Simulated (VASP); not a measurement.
# Ru (P6_3/mmc) in VASP: a series of runs

Runs on Ru. Level: PBE. Tasks: single point.

All numbers are computed with VASP 6.6.1; they aren't measurements. Logs are shortened: lines on timing, memory, paths and dates and some standing lists are left out, and cuts for length are marked.

## Step 1: The cell of the first run

It takes space group P6_3/mmc (No. 194, hexagonal). Conventional cell: a = 2.706 Å, b = 2.706 Å, c = 4.282 Å, α = 90.00°, β = 90.00°, γ = 120.00°. Within 3.5 Å of Ru (site symmetry -6m2) lie 12 Ru at 2.65 to 2.71 Å.

## Step 2: Single point, PBE

Input file INCAR:

```
PREC = Accurate
ENCUT = 500
EDIFF = 1E-6
ISMEAR = 1
SIGMA = 0.3
LREAL = F
LASPH = T
NELM = 120
ALGO = Normal
ISIF = 2
LWAVE = F
LCHARG = F
GGA = PE
NBANDS = 21
GGA_COMPAT = F
```

Input file KPOINTS:

```
regular mesh
0
Gamma
  12 12 7
```

Input file POSCAR:

```
Ru
1.0
    2.7058000000      0.0000000000      0.0000000000
   -1.3529000000      2.3432915400      0.0000000000
    0.0000000000      0.0000000000      4.2819000000
Ru
2
Direct
    0.3333333333      0.6666666667      0.2500000000
    0.6666666667      0.3333333333      0.7500000000
```

Potentials or basis: VASP PAW PBE potentials, release 64 (Ru_pv).

Launch:

```console
cat potpaw_PBE.64/Ru_pv/POTCAR > POTCAR
mpirun -np 1 vasp_std > vasp.out
```

OUTCAR:

```text
PREC = Accurate
   ENCUT = 500
   EDIFF = 1E-6
   ISMEAR = 1
   LREAL = F
   LASPH = T
   NELM = 120
   ISIF = 2
   GGA = PE

 ion  position               nearest neighbor table
   1  0.333  0.667  0.250-   2 2.65   2 2.65   2 2.65   2 2.65   2 2.65   2 2.65
   2  0.667  0.333  0.750-   1 2.65   1 2.65   1 2.65   1 2.65   1 2.65   1 2.65

  LATTYP: Found a hexagonal cell.
 ALAT       =     2.7058000000
 C/A-ratio  =     1.5824894671

  Lattice vectors:

 A1 = (   2.7058000000,   0.0000000000,   0.0000000000)
 A2 = (  -1.3529000000,   2.3432915400,   0.0000000000)
 A3 = (   0.0000000000,   0.0000000000,   4.2819000000)

Analysis of symmetry for initial positions (statically):
=====================================================================
 Subroutine PRICEL returns:
 Original cell was already a primitive cell.

 Routine SETGRP: Setting up the symmetry group for a
 hexagonal supercell.

 Subroutine GETGRP returns: Found 24 space group operations
 (whereof 12 operations were pure point group operations)
 out of a pool of 24 trial point group operations.

The static configuration has the point symmetry D_3d.
 The point group associated with its full space group is D_6h.

Analysis of symmetry for dynamics (positions and initial velocities):
=====================================================================
 Subroutine PRICEL returns:
 Original cell was already a primitive cell.

 Routine SETGRP: Setting up the symmetry group for a
 hexagonal supercell.

 Subroutine GETGRP returns: Found 24 space group operations
 (whereof 12 operations were pure point group operations)
 out of a pool of 24 trial point group operations.

The dynamic configuration has the point symmetry D_3d.
 The point group associated with its full space group is D_6h.

 Subroutine INISYM returns: Found 24 space group operations
 (whereof 12 operations are pure point group operations),
 and found     1 'primitive' translations

----------------------------------------------------------------------------------------

                                     Primitive cell

  volume of cell :      27.1493

  direct lattice vectors                    reciprocal lattice vectors
     2.705800000  0.000000000  0.000000000     0.369576465  0.213375072  0.000000000
    -1.352900000  2.343291540  0.000000000     0.000000000  0.426750143  0.000000000
     0.000000000  0.000000000  4.281900000     0.000000000  0.000000000  0.233541185

  length of vectors
     2.705800000  2.705800002  4.281900000     0.426750143  0.426750143  0.233541185

  position of ions in fractional coordinates (direct lattice)
     0.333333333  0.666666667  0.250000000
     0.666666667  0.333333333  0.750000000

  ion indices of the primitive-cell ions
   primitive index   ion index
                 1           1
                 2           2

----------------------------------------------------------------------------------------

 KPOINTS: regular mesh

Automatic generation of k-mesh.
 Grid dimensions read from file:
 generate k-points for:   12   12    7

 Generating k-lattice:

  Cartesian coordinates                     Fractional coordinates (reciprocal lattice)
     0.030798039  0.017781256  0.000000000     0.083333333  0.000000000  0.000000000
     0.000000000  0.035562512  0.000000000     0.000000000  0.083333333  0.000000000
     0.000000000  0.000000000  0.033363026     0.000000000  0.000000000  0.142857143

  Length of vectors
     0.035562512  0.035562512  0.033363026

  Shift w.r.t. Gamma in fractional coordinates (k-lattice)
     0.000000000  0.000000000  0.000000000

 Subroutine IBZKPT returns following result:
 ===========================================

 Found     76 irreducible k-points:

 Following reciprocal coordinates:
            Coordinates               Weight
  0.000000  0.000000  0.000000      1.000000
  0.083333  0.000000  0.000000      6.000000
  0.166667 -0.000000  0.000000      6.000000
  0.250000 -0.000000  0.000000      6.000000
  0.333333 -0.000000  0.000000      6.000000
  0.416667  0.000000  0.000000      6.000000
[... 16 lines left out ...]
  0.250000 -0.000000  0.142857     12.000000
  0.333333 -0.000000  0.142857     12.000000
 [... further k-points ...]
   k-points           NKPTS =     76   k-points in BZ     NKDIM =     76   number of bands    NBANDS=     21
   number of dos      NEDOS =    301   number of ions     NIONS =      2
   total plane-waves  NPLWV =  12800
   dimension x,y,z NGX =    20 NGY =   20 NGZ =   32
   dimension x,y,z NGXF=    40 NGYF=   40 NGZF=   64
   ions per type =               2
   NGX,Y,Z   is equivalent  to a cutoff of  12.29, 12.29, 12.42 a.u.
   NGXF,Y,Z  is equivalent  to a cutoff of  24.58, 24.58, 24.85 a.u.
 SYSTEM =  unknown system
   PREC   = accura    normal or accurate (medium, high low for compatibility)
   ISTART =      0    job   : 0-new  1-cont  2-samecut
   ICHARG =      2    charge: 1-file 2-atom 10-const
   ISPIN  =      1    spin polarized calculation?
   LNONCOLLINEAR =      F non collinear calculations
   LSORBIT =      F    spin-orbit coupling
   LASPH  =      T    aspherical Exc in radial PAW
   ENCUT  =  500.0 eV  36.75 Ry    6.06 a.u.   4.93  4.93  7.81*2*pi/ulx,y,z
   NELM   =    120;   NELMIN=  2; NELMDL= -5     # of ELM steps
   EDIFF  = 0.1E-05   stopping-criterion for ELM
   LREAL  =      F    real-space projection
   EDIFFG = 0.1E-04   stopping-criterion for IOM
   NSW    =      0    number of steps for IOM
   IBRION =     -1    ionic relax: 0-MD 1-quasi-New 2-CG
   NFREE  =      0    steps in history (QN), initial steepest desc. (CG)
   ISIF   =      2    stress and relaxation
   ISYM   =      2    0-nonsym 1-usesym 2-fastsym
   POTIM  = 0.5000    time-step for ionic-motion
   TEBEG  =    0.0;   TEEND  =   0.0 temperature during run
   PSTRESS=    0.0 pullay stress
   NELECT =      28.0000    total number of electrons
   NUPDOWN=      -1.0000    fix difference up-down
   EMIN   =  10.00;   EMAX   =-10.00  energy-range for DOS
   EFERMI =   0.00;   METHOD = LEGACY
   ISMEAR =     1;   SIGMA  =   0.30  broadening in eV -4-tet -1-fermi 0-gaus
   EFERMI_NEDOS =   21; number of points for ismear=-14 and -15
   IALGO  =     38    algorithm
   IMIX   =      4    mixing-type and parameters
     AMIX     =   0.40;   BMIX     =  1.00
     AMIX_MAG =   1.60;   BMIX_MAG =  1.00
  volume/ion in A,a.u.               =      13.57        91.61
  Fermi-wavevector in a.u.,A,eV,Ry     =   1.654022  3.125649 37.222674  2.735789
  Thomas-Fermi vector in A             =   2.742361
   LORBIT       =      0    0 simple, 1 ext, 2 COOP (PROOUT), +10 PAW based schemes
   GGA     = PE    functional components
   LHFCALC =     F    Hartree Fock is set to
   AEXX    =    0.0000 exact exchange contribution
   IVDW    =     0    specifies the selected vdW correction
   LEPSILON=     F    determine dielectric tensor
   LRPA    =     F    only Hartree local field effects (RPA)
 non-spin polarized calculation
 Methfessel and Paxton  Order N= 1 SIGMA  =   0.30
  energy-cutoff  :      500.00
  volume of cell :       27.15
 maximum number of plane-waves:       711
 NGX is ok and might be reduce to    20

 number of electron      28.0000008 magnetization

 Free energy of the ion-electron system (eV)
  ---------------------------------------------------
  ext. energy  EPLUGINS =         0.00000000
  ---------------------------------------------------
  free energy    TOTEN  =       -18.47157395 eV

  energy without entropy =      -18.47581693  energy(sigma->0) =      -18.47298828

 E-fermi :  12.8655     XC(G=0): -14.1216

 val. band max:       12.8056977669   @ k =   0.4167   0.0833   0.2857
 cond. band min:      12.8719979226   @ k =   0.3333   0.1667   0.2857
 fundamental gap:      0.0663001558
 Fermi energy:        12.8655347561

 k-point     1 :       0.0000    0.0000    0.0000
  band No.  band energies     occupation
      1     -30.8044      2.00000
      2     -29.8806      2.00000
      3     -29.8806      2.00000
      4     -29.7105      2.00000
      5     -29.7105      2.00000
      6     -29.6608      2.00000
[... 13 lines left out ...]
     20      23.2540      0.00000
     21      23.2831      0.00000

 k-point     2 :       0.0833    0.0000    0.0000
  band No.  band energies     occupation
      1     -30.7808      2.00000
      2     -29.9306      2.00000
      3     -29.8975      2.00000
      4     -29.7627      2.00000
      5     -29.7174      2.00000
      6     -29.6717      2.00000
[... 13 lines left out ...]
     20      23.2540      0.00000
     21      23.2766      0.00000

 k-point     3 :       0.1667   -0.0000    0.0000
  band No.  band energies     occupation
      1     -30.7132      2.00000
      2     -30.0675      2.00000
      3     -29.9421      2.00000
      4     -29.9025      2.00000
      5     -29.7374      2.00000
      6     -29.7048      2.00000
[... 13 lines left out ...]
     20      23.2539      0.00000
     21      23.2663      0.00000

 k-point     4 :       0.2500   -0.0000    0.0000
  band No.  band energies     occupation
      1     -30.6109      2.00000
      2     -30.2545      2.00000
      3     -30.0870      2.00000
      4     -30.0006      2.00000
      5     -29.7668      2.00000
      6     -29.7596      2.00000
[... 13 lines left out ...]
     20      23.2539      0.00000
     21      23.2605      0.00000

 k-point     5 :       0.3333   -0.0000    0.0000
  band No.  band energies     occupation
      1     -30.4899      2.00000
      2     -30.4413      2.00000
      3     -30.2646      2.00000
      4     -30.0570      2.00000
      5     -29.8330      2.00000
      6     -29.7978      2.00000
[... 13 lines left out ...]
     20      23.2532      0.00000
     21      23.2549      0.00000
[... 382 lines left out ...]
     20      23.2540      0.00000
     21      24.1254      0.00000

 k-point    22 :       0.1667   -0.0000    0.1429
  band No.  band energies     occupation
      1     -30.6734      2.00000
      2     -30.0522      2.00000
      3     -29.9394      2.00000
      4     -29.9321      2.00000
      5     -29.7477      2.00000
      6     -29.7267      2.00000
[... 13 lines left out ...]
     20      23.2539      0.00000
     21      24.1178      0.00000

 k-point    23 :       0.2500   -0.0000    0.1429
  band No.  band energies     occupation
      1     -30.5974      2.00000
      2     -30.2238      2.00000
      3     -30.1219      2.00000
      4     -29.9892      2.00000
      5     -29.7786      2.00000
      6     -29.7703      2.00000
[... 13 lines left out ...]
     20      23.2539      0.00000
     21      24.2092      0.00000

 k-point    24 :       0.3333   -0.0000    0.1429
  band No.  band energies     occupation
      1     -30.5630      2.00000
      2     -30.3533      2.00000
      3     -30.2805      2.00000
      4     -30.0444      2.00000
      5     -29.8311      2.00000
      6     -29.8108      2.00000
[... 13 lines left out ...]
     20      23.2538      0.00000
     21      24.3968      0.00000

 [... further k-points ...]

------------------------ aborting loop because EDIFF is reached ----------------------------------------

  FORCE on cell =-STRESS in cart. coord.  units (eV):
  Direction    XX          YY          ZZ          XY          YZ          ZX
  --------------------------------------------------------------------------------------
  -------------------------------------------------------------------------------------
  Total        0.7083071      0.7083071      0.7534686     -0.0000000     -0.0000000      0.0000000
  in kB       41.7997431     41.7997432     44.4648874     -0.0000000     -0.0000000      0.0000000
  external PRESSURE =      42.6881246 kB  Pullay stress =       0.0000000 kB

 VOLUME and BASIS-vectors are now :
 -----------------------------------------------------------------------------
  energy-cutoff  :      500.00
  volume of cell :       27.15
      direct lattice vectors                 reciprocal lattice vectors
     2.705800000  0.000000000  0.000000000     0.369576465  0.213375072  0.000000000
    -1.352900000  2.343291540  0.000000000     0.000000000  0.426750143  0.000000000
     0.000000000  0.000000000  4.281900000     0.000000000  0.000000000  0.233541185

 POSITION                                       TOTAL-FORCE (eV/Angst)
 -----------------------------------------------------------------------------------
     -0.00000      1.56219      1.07048         0.000000     -0.000000      0.000000
      1.35290      0.78110      3.21143        -0.000000      0.000000      0.000000
 -----------------------------------------------------------------------------------
    total drift:                               -0.000000      0.000000     -0.000000

  FREE ENERGIE OF THE ION-ELECTRON SYSTEM (eV)
  ---------------------------------------------------
  free  energy   TOTEN  =       -18.4715739546 eV

  energy  without entropy=      -18.4758169307  energy(sigma->0) =      -18.47298828
```

Wall time 23 s (1 thread of Intel Xeon (Emerald Rapids), shared host); peak memory 0.16 GiB.

What came out:

```yaml
Free_energy: -18.4716 eV
Pressure: 4.3 GPa
Band_gap_on_the_k_mesh: zero (bands 14 and 15 overlap by 2.96 eV)
```

Stress tensor (GPa, compression positive):
```
4.18 0.00 0.00
0.00 4.18 0.00
0.00 0.00 4.45
```

Levels at points of the mesh, in eV from the Fermi level:
| k point | band 10 | band 11 | band 12 | band 13 | band 14 | band 15 | band 16 | band 17 | band 18 | band 19 |
| --- | --- | --- | --- | --- | --- | --- | --- | --- | --- | --- |
| (0.00, 0.00, 0.00) | -2.62 | -2.44 | -1.94 | -1.94 | -1.41 | -1.41 | 1.16 | 1.16 | 1.27 | 10.27 |
| (0.50, 0.00, 0.00) | -3.04 | -2.10 | -1.81 | -1.54 | 1.40 | 1.81 | 1.89 | 4.04 | 6.10 | 10.39 |

Caveat: the cell stands under pressure.

## Step 3: Single point, PBE

Input file INCAR:

```
  PREC = Accurate
  ENCUT = 500
  EDIFF = 1E-6
  ISMEAR = 1
  SIGMA = 0.1
  LREAL = False
  LASPH = True
  NELM = 120
  ALGO = Normal
  ISIF = 2
  LWAVE = False
  LCHARG = False
  GGA = PE
  NBANDS = 21
  GGA_COMPAT = False
```

KPOINTS is that of step 2.

POSCAR is that of step 2.

Potentials or basis: VASP PAW PBE potentials, release 64 (Ru_pv).

Launch:

```console
cat potpaw_PBE.64/Ru_pv/POTCAR > POTCAR
mpirun -np 1 vasp_std > vasp.out
```

It took 30 s on 1 thread of Intel Xeon 8481C, shared host; peak memory 0.15 GiB.

The run converged. Its results:

```yaml
Free_energy: -18.4713 eV
Pressure: 4.3 GPa
Band_gap_on_the_k_mesh: zero (bands 14 and 15 overlap by 2.96 eV)
```

Stress tensor (GPa, compression positive):
```
4.18 0.00 0.00
0.00 4.18 0.00
0.00 0.00 4.55
```

Levels at points of the mesh, in eV from the Fermi level:
| k point | band 11 | band 12 | band 13 | band 14 | band 15 | band 16 | band 17 | band 18 |
| --- | --- | --- | --- | --- | --- | --- | --- | --- |
| (0.00, 0.00, 0.00) | -2.45 | -1.95 | -1.95 | -1.42 | -1.42 | 1.15 | 1.15 | 1.27 |
| (0.50, 0.00, 0.00) | -2.10 | -1.82 | -1.55 | 1.39 | 1.80 | 1.88 | 4.03 | 6.10 |

Caveat: the cell stands under pressure.

## Step 4: Single point, PBE

Input file INCAR:

```
PREC = Accurate
ENCUT = 500
EDIFF = 1E-6
ISMEAR = 1
SIGMA = 0.2
LREAL = F
LASPH = T
NELM = 120
ALGO = Normal
ISIF = 2
LWAVE = F
LCHARG = F
GGA = PE
NBANDS = 21
GGA_COMPAT = F
```

Input file KPOINTS:

```
Automatic mesh
0
Gamma
  12 12 7
```

POSCAR is that of step 3.

Launch:

```console
cat potpaw_PBE.64/Ru_pv/POTCAR > POTCAR
mpirun -np 1 vasp_std > vasp.out
```

Wall time 18 s (1 thread of Intel Xeon 8481C, shared host); peak memory 0.16 GiB.

It converged, with:

```
Free energy            : -18.4719 eV
Pressure               : 4.3 GPa
Band gap on the k mesh : zero (bands 14 and 15 overlap by 2.96 eV)
```

Stress tensor (GPa, compression positive):
```
4.20 0.00 0.00
0.00 4.20 0.00
0.00 0.00 4.53
```

Levels at points of the mesh, in eV from the Fermi level:
```
           k point  band 11  band 12  band 13  band 14  band 15  band 16  band 17  band 18
(0.00, 0.00, 0.00)    -2.45    -1.95    -1.95    -1.42    -1.42     1.15     1.15     1.27
(0.50, 0.00, 0.00)    -2.10    -1.82    -1.55     1.39     1.81     1.89     4.04     6.10
```

Caveat: the cell stands under pressure.

## Step 5: Summary

```csv
smearing,gap on the mesh (eV),pressure (GPa)
methfessel-paxton 0.3 eV,none,4.3
methfessel-paxton 0.1 eV,none,4.3
methfessel-paxton 0.2 eV,none,4.3
```

Alike in all rows: task single point; level PBE; potentials or basis VASP PAW PBE potentials, release 64 (Ru_pv); no spin polarisation; cell as given; k mesh 12 × 12 × 7; cutoff (eV) 500.

Caveats: the cell stands under pressure.

Total energies depend on the potentials used, so only differences within one code and one set of settings carry meaning.

The gap in the log of VASP goes by the Fermi energy; the results here count the filled bands.